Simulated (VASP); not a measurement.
# Co (P6_3/mmc) in VASP: notebook

Co is run at these levels: PBE; tasks: single point.

Program: VASP 6.6.1. These are calculated values, not measurements. Logs are shortened: lines on timing, memory, paths and dates and some standing lists are left out, and cuts for length are marked.

## 1. The cell of the first run

The structure is hexagonal, space group P6_3/mmc (No. 194). Conventional cell: a = 2.494 Å, b = 2.494 Å, c = 4.030 Å, α = 90.00°, β = 90.00°, γ = 120.00°. Within 3.3 Å of Co (site symmetry -6m2) lie 12 Co at 2.48 to 2.49 Å.

## 2. Single point, PBE

Input file INCAR:

```
SYSTEM = Co
PREC = Accurate
ENCUT = 520
EDIFF = 1E-7
ISMEAR = 0
SIGMA = 0.05
LREAL = .FALSE.
LASPH = .TRUE.
NELM = 100
ALGO = Fast
ISIF = 2
LWAVE = .FALSE.
LCHARG = .TRUE.
GGA = PE
LELF = .TRUE.
LVHAR = .TRUE.
NBANDS = 16
```

Input file KPOINTS:

```
Automatic mesh
0
G
  20 20 12
  0 0 0
```

Input file POSCAR:

```
Co
1.0
    2.4937131652      0.0000000000      0.0000000000
   -1.2468565826      2.1596189508      0.0000000000
    0.0000000000      0.0000000000      4.0300901819
Co
2
Direct
    0.3333333333      0.6666666667      0.2500000000
    0.6666666667      0.3333333333      0.7500000000
```

Potentials or basis: VASP PAW PBE potentials, release 64 (Co).

The run is started by

```console
$ cat potpaw_PBE.64/Co/POTCAR > POTCAR
$ mpirun -np 1 vasp_std > vasp.out
```

OUTCAR:

```text
SYSTEM = Co
   PREC = Accurate
   ENCUT = 520
   EDIFF = 1E-7
   ISMEAR = 0
   LREAL = .FALSE.
   LASPH = .TRUE.
   NELM = 100
   ISIF = 2
   GGA = PE

 ion  position               nearest neighbor table
   1  0.333  0.667  0.250-   2 2.48   2 2.48   2 2.48   2 2.48   2 2.48   2 2.48
   2  0.667  0.333  0.750-   1 2.48   1 2.48   1 2.48   1 2.48   1 2.48   1 2.48

  LATTYP: Found a hexagonal cell.
 ALAT       =     2.4937131652
 C/A-ratio  =     1.6161001346

  Lattice vectors:

 A1 = (   2.4937131652,   0.0000000000,   0.0000000000)
 A2 = (  -1.2468565826,   2.1596189508,   0.0000000000)
 A3 = (   0.0000000000,   0.0000000000,   4.0300901819)

Analysis of symmetry for initial positions (statically):
=====================================================================
 Subroutine PRICEL returns:
 Original cell was already a primitive cell.

 Routine SETGRP: Setting up the symmetry group for a
 hexagonal supercell.

 Subroutine GETGRP returns: Found 24 space group operations
 (whereof 12 operations were pure point group operations)
 out of a pool of 24 trial point group operations.

The static configuration has the point symmetry D_3d.
 The point group associated with its full space group is D_6h.

Analysis of symmetry for dynamics (positions and initial velocities):
=====================================================================
 Subroutine PRICEL returns:
 Original cell was already a primitive cell.

 Routine SETGRP: Setting up the symmetry group for a
 hexagonal supercell.

 Subroutine GETGRP returns: Found 24 space group operations
 (whereof 12 operations were pure point group operations)
 out of a pool of 24 trial point group operations.

The dynamic configuration has the point symmetry D_3d.
 The point group associated with its full space group is D_6h.

 Subroutine INISYM returns: Found 24 space group operations
 (whereof 12 operations are pure point group operations),
 and found     1 'primitive' translations

----------------------------------------------------------------------------------------

                                     Primitive cell

  volume of cell :      21.7039

  direct lattice vectors                    reciprocal lattice vectors
     2.493713165  0.000000000  0.000000000     0.401008429  0.231522325  0.000000000
    -1.246856583  2.159618951  0.000000000     0.000000000  0.463044649  0.000000000
     0.000000000  0.000000000  4.030090182     0.000000000  0.000000000  0.248133405

  length of vectors
     2.493713165  2.493713165  4.030090182     0.463044649  0.463044649  0.248133405

  position of ions in fractional coordinates (direct lattice)
     0.333333333  0.666666667  0.250000000
     0.666666667  0.333333333  0.750000000

  ion indices of the primitive-cell ions
   primitive index   ion index
                 1           1
                 2           2

----------------------------------------------------------------------------------------

 KPOINTS: Automatic mesh

Automatic generation of k-mesh.
 Grid dimensions read from file:
 generate k-points for:   20   20   12

 Generating k-lattice:

  Cartesian coordinates                     Fractional coordinates (reciprocal lattice)
     0.020050421  0.011576116  0.000000000     0.050000000 -0.000000000  0.000000000
     0.000000000  0.023152232  0.000000000     0.000000000  0.050000000  0.000000000
     0.000000000  0.000000000  0.020677784     0.000000000  0.000000000  0.083333333

  Length of vectors
     0.023152232  0.023152232  0.020677784

  Shift w.r.t. Gamma in fractional coordinates (k-lattice)
     0.000000000  0.000000000  0.000000000

 Subroutine IBZKPT returns following result:
 ===========================================

 Found    308 irreducible k-points:

 Following reciprocal coordinates:
            Coordinates               Weight
  0.000000  0.000000  0.000000      1.000000
  0.050000 -0.000000  0.000000      6.000000
  0.100000 -0.000000  0.000000      6.000000
  0.150000  0.000000  0.000000      6.000000
  0.200000 -0.000000  0.000000      6.000000
  0.250000  0.000000  0.000000      6.000000
[... 16 lines left out ...]
  0.200000  0.100000  0.000000     12.000000
  0.250000  0.100000  0.000000     12.000000
 [... further k-points ...]
   k-points           NKPTS =    308   k-points in BZ     NKDIM =    308   number of bands    NBANDS=     16
   number of dos      NEDOS =    301   number of ions     NIONS =      2
   total plane-waves  NPLWV =  12000
   dimension x,y,z NGX =    20 NGY =   20 NGZ =   30
   dimension x,y,z NGXF=    40 NGYF=   40 NGZF=   60
   ions per type =               2
   NGX,Y,Z   is equivalent  to a cutoff of  13.33, 13.33, 12.38 a.u.
   NGXF,Y,Z  is equivalent  to a cutoff of  26.67, 26.67, 24.75 a.u.
 SYSTEM =  Co
   PREC   = accura    normal or accurate (medium, high low for compatibility)
   ISTART =      0    job   : 0-new  1-cont  2-samecut
   ICHARG =      2    charge: 1-file 2-atom 10-const
   ISPIN  =      1    spin polarized calculation?
   LNONCOLLINEAR =      F non collinear calculations
   LSORBIT =      F    spin-orbit coupling
   LASPH  =      T    aspherical Exc in radial PAW
   ENCUT  =  520.0 eV  38.22 Ry    6.18 a.u.   4.64  4.64  7.49*2*pi/ulx,y,z
   NELM   =    100;   NELMIN=  2; NELMDL= -5     # of ELM steps
   EDIFF  = 0.1E-06   stopping-criterion for ELM
   LREAL  =      F    real-space projection
   EDIFFG = 0.1E-05   stopping-criterion for IOM
   NSW    =      0    number of steps for IOM
   IBRION =     -1    ionic relax: 0-MD 1-quasi-New 2-CG
   NFREE  =      0    steps in history (QN), initial steepest desc. (CG)
   ISIF   =      2    stress and relaxation
   ISYM   =      2    0-nonsym 1-usesym 2-fastsym
   POTIM  = 0.5000    time-step for ionic-motion
   TEBEG  =    0.0;   TEEND  =   0.0 temperature during run
   PSTRESS=    0.0 pullay stress
   NELECT =      18.0000    total number of electrons
   NUPDOWN=      -1.0000    fix difference up-down
   EMIN   =  10.00;   EMAX   =-10.00  energy-range for DOS
   EFERMI =   0.00;   METHOD = LEGACY
   ISMEAR =     0;   SIGMA  =   0.05  broadening in eV -4-tet -1-fermi 0-gaus
   EFERMI_NEDOS =   21; number of points for ismear=-14 and -15
   IALGO  =     68    algorithm
   IMIX   =      4    mixing-type and parameters
     AMIX     =   0.40;   BMIX     =  1.00
     AMIX_MAG =   1.60;   BMIX_MAG =  1.00
  volume/ion in A,a.u.               =      10.85        73.23
  Fermi-wavevector in a.u.,A,eV,Ry     =   1.538106  2.906598 32.188246  2.365769
  Thomas-Fermi vector in A             =   2.644521
   LORBIT       =      0    0 simple, 1 ext, 2 COOP (PROOUT), +10 PAW based schemes
   GGA     = PE    functional components
   LHFCALC =     F    Hartree Fock is set to
   AEXX    =    0.0000 exact exchange contribution
   IVDW    =     0    specifies the selected vdW correction
   LEPSILON=     F    determine dielectric tensor
   LRPA    =     F    only Hartree local field effects (RPA)
 non-spin polarized calculation
 RMM-DIIS sequential band-by-band and
 Gauss-broadening in eV      SIGMA  =   0.05
  energy-cutoff  :      520.00
  volume of cell :       21.70
 maximum number of plane-waves:       597
 NGX is ok and might be reduce to    20

 number of electron      17.9999996 magnetization

 Free energy of the ion-electron system (eV)
  ---------------------------------------------------
  ext. energy  EPLUGINS =         0.00000000
  ---------------------------------------------------
  free energy    TOTEN  =       -13.59811237 eV

  energy without entropy =      -13.59101195  energy(sigma->0) =      -13.59456216

 E-fermi :  10.1571     XC(G=0): -13.4198

 val. band max:       10.1566965663   @ k =   0.4000   0.2000   0.2500
 cond. band min:      10.1584384220   @ k =   0.3000   0.0500   0.5000
 fundamental gap:      0.0017418557
 Fermi energy:        10.1571031728

 k-point     1 :       0.0000    0.0000    0.0000
  band No.  band energies     occupation
      1       1.3330      2.00000
      2       5.5518      2.00000
      3       8.3551      2.00000
      4       8.3977      2.00000
      5       8.3977      2.00000
      6       8.7325      2.00000
[... 8 lines left out ...]
     15      34.9228      0.00000
     16      34.9745      0.00000

 k-point     2 :       0.0500   -0.0000    0.0000
  band No.  band energies     occupation
      1       1.4210      2.00000
      2       5.6085      2.00000
      3       8.2401      2.00000
      4       8.4405      2.00000
      5       8.4985      2.00000
      6       8.7094      2.00000
[... 8 lines left out ...]
     15      33.3746      0.00000
     16      33.7939      0.00000

 k-point     3 :       0.1000   -0.0000    0.0000
  band No.  band energies     occupation
      1       1.6823      2.00000
      2       5.7696      2.00000
      3       8.0790      2.00000
      4       8.5663      2.00000
      5       8.5915      2.00000
      6       8.6796      2.00000
[... 8 lines left out ...]
     15      32.2870      0.00000
     16      32.4778      0.00000

 k-point     4 :       0.1500    0.0000    0.0000
  band No.  band energies     occupation
      1       2.1074      2.00000
      2       6.0062      2.00000
      3       7.8957      2.00000
      4       8.1642      2.00000
      5       8.5189      2.00000
      6       8.7674      2.00000
[... 8 lines left out ...]
     15      30.8437      0.00000
     16      31.9409      0.00000
[... 324 lines left out ...]
 k-point    22 :       0.1500    0.1000    0.0000
  band No.  band energies     occupation
      1       2.9191      2.00000
      2       6.3840      2.00000
      3       7.5559      2.00000
      4       7.5912      2.00000
      5       8.4304      2.00000
      6       8.5399      2.00000
[... 8 lines left out ...]
     15      26.6625      0.00000
     16      32.2780      0.00000

 k-point    23 :       0.2000    0.1000    0.0000
  band No.  band energies     occupation
      1       3.5948      2.00000
      2       6.5670      2.00000
      3       7.2026      2.00000
      4       7.4467      2.00000
      5       8.3906      2.00000
      6       8.4054      2.00000
[... 8 lines left out ...]
     15      25.6919      0.00000
     16      30.4287      0.00000

 k-point    24 :       0.2500    0.1000    0.0000
  band No.  band energies     occupation
      1       4.3325      2.00000
      2       6.5964      2.00000
      3       6.9087      2.00000
      4       7.4101      2.00000
      5       8.2964      2.00000
      6       8.4291      2.00000
[... 8 lines left out ...]
     15      24.8404      0.00000
     16      28.6247      0.00000

 [... further k-points ...]

------------------------ aborting loop because EDIFF is reached ----------------------------------------

  FORCE on cell =-STRESS in cart. coord.  units (eV):
  Direction    XX          YY          ZZ          XY          YZ          ZX
  --------------------------------------------------------------------------------------
  -------------------------------------------------------------------------------------
  Total       -1.5659376     -1.5659376     -1.6659958     -0.0000000     -0.0000000      0.0000000
  in kB     -115.5970216   -115.5970216   -122.9832860     -0.0000000     -0.0000000      0.0000000
  external PRESSURE =    -118.0591097 kB  Pullay stress =       0.0000000 kB

 VOLUME and BASIS-vectors are now :
 -----------------------------------------------------------------------------
  energy-cutoff  :      520.00
  volume of cell :       21.70
      direct lattice vectors                 reciprocal lattice vectors
     2.493713165  0.000000000  0.000000000     0.401008429  0.231522325  0.000000000
    -1.246856583  2.159618951  0.000000000     0.000000000  0.463044649  0.000000000
     0.000000000  0.000000000  4.030090182     0.000000000  0.000000000  0.248133405

 POSITION                                       TOTAL-FORCE (eV/Angst)
 -----------------------------------------------------------------------------------
     -0.00000      1.43975      1.00752         0.000000     -0.000000      0.000000
      1.24686      0.71987      3.02257        -0.000000      0.000000      0.000000
 -----------------------------------------------------------------------------------
    total drift:                               -0.000000      0.000000     -0.000000

  FREE ENERGIE OF THE ION-ELECTRON SYSTEM (eV)
  ---------------------------------------------------
  free  energy   TOTEN  =       -13.5981123723 eV

  energy  without entropy=      -13.5910119542  energy(sigma->0) =      -13.59456216
```

Run time: 1.8 min. Hardware: 1 thread of Intel Xeon Platinum 8259CL at 2.50GHz (Skylake/Cascade Lake), shared host; peak memory 0.21 GiB.

What came out:

- Free energy: -13.5981 eV
- Pressure: -11.8 GPa
- Band gap on the k mesh: zero (bands 9 and 10 overlap by 1.42 eV)

Caveat: the cell stands under tension; the run has no spin polarisation. Spin polarisation is off, so any magnetic state and its effect on volume and gap are missing.

## 3. Single point, PBE, collinear spin, antiferromagnetic start

Input file INCAR:

```
SYSTEM = Co
PREC = Accurate ; ENCUT = 520
EDIFF = 1E-6 ; ISMEAR = 0
SIGMA = 0.05 ; LREAL = .FALSE.
LASPH = .TRUE. ; NELM = 150
ALGO = Fast ; ISIF = 2
LWAVE = .FALSE. ; LCHARG = .FALSE.
ISPIN = 2 ; MAGMOM = 1.5 1.5 -1.5 -1.5
LORBIT = 11 ; LMAXMIX = 4
GGA = PE ; NBANDS = 30
```

Input file KPOINTS:

```
Automatic mesh
0
G
  16 16 4
  0 0 0
```

Input file POSCAR:

```
Co
1.0
    2.4937131652      0.0000000000      0.0000000000
   -1.2468565826      2.1596189508      0.0000000000
    0.0000000000      0.0000000000      8.0601803638
Co
4
Direct
    0.3333333333      0.6666666667      0.1250000000
    0.6666666667      0.3333333333      0.3750000000
    0.3333333333      0.6666666667      0.6250000000
    0.6666666667      0.3333333333      0.8750000000
```

Potentials or basis: VASP PAW PBE potentials, release 64 (Co).

The run is started by

```console
$ cat potpaw_PBE.64/Co/POTCAR > POTCAR
$ mpirun -np 1 vasp_std > vasp.out
```

Run time: 5.1 min. Hardware: 1 thread of Intel Xeon Platinum 8259CL at 2.50GHz (Skylake/Cascade Lake), shared host; peak memory 0.32 GiB.

It converged, with:

| Property | Result |
| --- | --- |
| Free energy | -27.6603 eV |
| Pressure | -1.8 GPa |
| Largest force | 0.708 eV/Å |
| Band gap on the k mesh | zero (filled and empty bands overlap) |
| Net moment | 0.00 μB per cell |
| Site moments | Co +1.48, -1.48 (each value once) μB |
| Valence electrons inside the program's atomic spheres | Co 8.27 |

Forces in eV/Å, atoms in the order of the input:
```
Co   0.000  0.000  0.708
Co   0.000  0.000 -0.708
Co   0.000  0.000  0.708
Co   0.000  0.000 -0.708
```

Stress tensor (GPa, compression positive):
```
-1.68  0.00  0.00
 0.00 -1.68  0.00
 0.00  0.00 -1.94
```

Levels at points of the mesh, in eV from the Fermi level:
Spin up:
```tsv
k point	band 14	band 15	band 16	band 17	band 18	band 19	band 20	band 21	band 22	band 23
(0.00, 0.00, 0.00)	-1.39	-1.39	-0.89	-0.89	-0.70	-0.70	-0.16	0.18	0.18	0.65
(0.50, 0.00, 0.00)	-0.53	-0.51	-0.42	-0.25	0.65	1.07	1.14	1.58	1.77	2.09
(0.00, 0.00, 0.50)	-1.29	-1.27	-1.27	-0.90	-0.90	-0.79	-0.79	0.19	0.19	0.66
(0.50, 0.00, 0.50)	-0.51	-0.39	-0.30	-0.16	0.54	0.96	1.07	1.14	1.50	3.08
```
Spin down:
```csv
k point,band 15,band 16,band 17,band 18,band 19,band 20,band 21,band 22
"(0.00, 0.00, 0.00)",-1.39,-0.89,-0.89,-0.70,-0.70,-0.16,0.18,0.18
"(0.50, 0.00, 0.00)",-0.51,-0.42,-0.25,0.65,1.07,1.14,1.58,1.77
"(0.00, 0.00, 0.50)",-1.27,-1.27,-0.90,-0.90,-0.79,-0.79,0.19,0.19
"(0.50, 0.00, 0.50)",-0.39,-0.30,-0.16,0.54,0.96,1.07,1.14,1.50
```

Caveat: the antiferromagnetic order is the one typed at the start, and another may lie lower.
